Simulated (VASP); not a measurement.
Crystal: SnO.

```
Sn O
1.0
     3.13012    0.00000    0.00000
    -1.56506    2.71076    0.00000
     0.00000    0.00000    5.11149
Sn O
2 2
Direct
  0.33333 0.66667 0.00000
  0.66667 0.33333 0.50000
  0.33333 0.66667 0.37500
  0.66667 0.33333 0.87500
```

```yaml
Program: VASP 6.6.1
Task: relaxation of cell and atoms
Functional: PBEsol
Potentials_or_basis: VASP PAW PBE potentials, release 64 (Sn_d, O)
Cutoff: 600 eV
k_mesh: 9 × 9 × 4
Occupations: fermi-dirac, width 0.03 eV
Spin: no spin polarisation
```

At the start: pressure 135.1 GPa; volume 10.84 Å³/atom.

Where does the relaxation end?

Over 43 steps the energy falls by 2263.7 meV/atom and the volume is 16.82 Å³/atom (+55.1 %); space group P6_3mc (No. 186, to 0.1 Å) before and after.

Step by step:
| step | energy change (eV) | largest force (eV/Å) | pressure (GPa) | volume (Å³) |
| --- | --- | --- | --- | --- |
| 1 | 0.0000 | 0.7697 | 135.06 | 43.37 |
| 3 | -8.8991 | 0.0398 | -2.23 | 78.47 |
| 5 | -8.9124 | 0.0214 | 0.13 | 76.45 |
| 7 | -8.9143 | 0.0397 | 0.12 | 76.37 |
| 9 | -8.9148 | 0.0925 | 0.12 | 76.30 |
| 11 | -8.9174 | 0.1006 | -0.25 | 76.44 |
| 13 | -8.9270 | 0.0961 | -2.07 | 76.99 |
| 15 | -8.9277 | 0.0893 | -2.38 | 77.07 |
| 17 | -8.9283 | 0.0871 | -2.47 | 77.07 |
| 19 | -8.9308 | 0.0787 | -2.81 | 77.04 |
| 21 | -8.9332 | 0.0142 | -4.40 | 76.86 |
| 23 | -8.9382 | 0.0526 | -3.59 | 76.77 |
| 25 | -8.9689 | 0.0318 | -3.94 | 74.99 |
| 27 | -8.9736 | 0.0147 | -4.13 | 74.43 |
| 29 | -9.0194 | 0.2154 | -0.88 | 71.38 |
| 31 | -9.0259 | 0.2670 | 0.26 | 70.27 |
| 33 | -9.0479 | 0.1003 | 0.06 | 68.97 |
| 35 | -9.0540 | 0.0004 | -0.14 | 67.86 |
| 37 | -9.0541 | 0.0155 | -0.17 | 67.72 |
| 39 | -9.0545 | 0.0002 | 0.10 | 67.34 |
| 41 | -9.0545 | 0.0041 | 0.16 | 67.27 |
| 43 | -9.0547 | 0.0055 | 0.00 | 67.27 |

Final structure:
```
CELL_PARAMETERS angstrom
3.32206 0.00000 0.00000
-1.66103 2.87699 0.00000
0.00000 0.00000 7.03854
ATOMIC_POSITIONS crystal
Sn 0.33333 0.66667 0.02187
Sn 0.66667 0.33333 0.52187
O 0.33333 0.66667 0.35313
O 0.66667 0.33333 0.85313
```

Caveat: the volume moved by over 15 % at a fixed basis, so the end points are rough; the structure was generated, so it needn't be the stable form of SnO; the PAW data sets were made with another functional, which shifts forces and pressure a little.

Time and hardware: the PBEsol cell relaxation behind this (4 atoms in its input) needed 19 min (wall time) on one MPI rank of Intel Xeon 8481C. Command: `mpirun -np 1 vasp_std > vasp.out`. The host was shared with other jobs.
